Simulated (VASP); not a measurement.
# AgCl in VASP: further runs, part 3 of 3

VASP 6.6.1. The steps go on from the part before.

### Step 8. Overview

| cell | gap on the mesh (eV) | pressure (GPa) |
| --- | --- | --- |
| a = 3.608 Å, angles 60.0°, 2 atoms | 1.59 | 24.0 |
| a = 3.765 Å, angles 60.0°, 2 atoms | 1.46 | 8.4 |
| a = 4.079 Å, angles 60.0°, 2 atoms | 1.46 | -4.5 |
| a = 4.236 Å, angles 60.0°, 2 atoms | 1.53 | -6.5 |
| a = 3.687, b = 3.687, c = 3.608 Å, angles 60.7, 60.7, 58.6°, 2 atoms | 1.36 | 18.2 |
| a = 3.844, b = 3.844, c = 3.765 Å, angles 60.7, 60.7, 58.6°, 2 atoms | 1.29 | 5.2 |

Alike in all rows: task single point; level r2SCAN; potentials or basis VASP PAW PBE potentials, release 64 (Ag, Cl); no spin polarisation; k mesh 8 × 8 × 8; cutoff (eV) 550; smearing gaussian 0.05 eV.

Caveats: the PAW data sets were made with another functional, which shifts forces and pressure a little; the cell stands under pressure (at least some runs); the cell stands under tension (at least some runs); the stress differs along the axes, from 14 to 20 GPa (at least some runs).

Total energies depend on the potentials used, so only differences within one code and one set of settings carry meaning.

Run times: 6 timed runs behind this (r2SCAN single point; inputs of 2 atoms) took 33 s to 2.1 min of wall time each (median 41 s), on one MPI rank of Intel Xeon 6975P-C (Granite Rapids). Launch command: `mpirun -np 1 vasp_std > vasp.out`. The hosts were shared, so the times are rough.
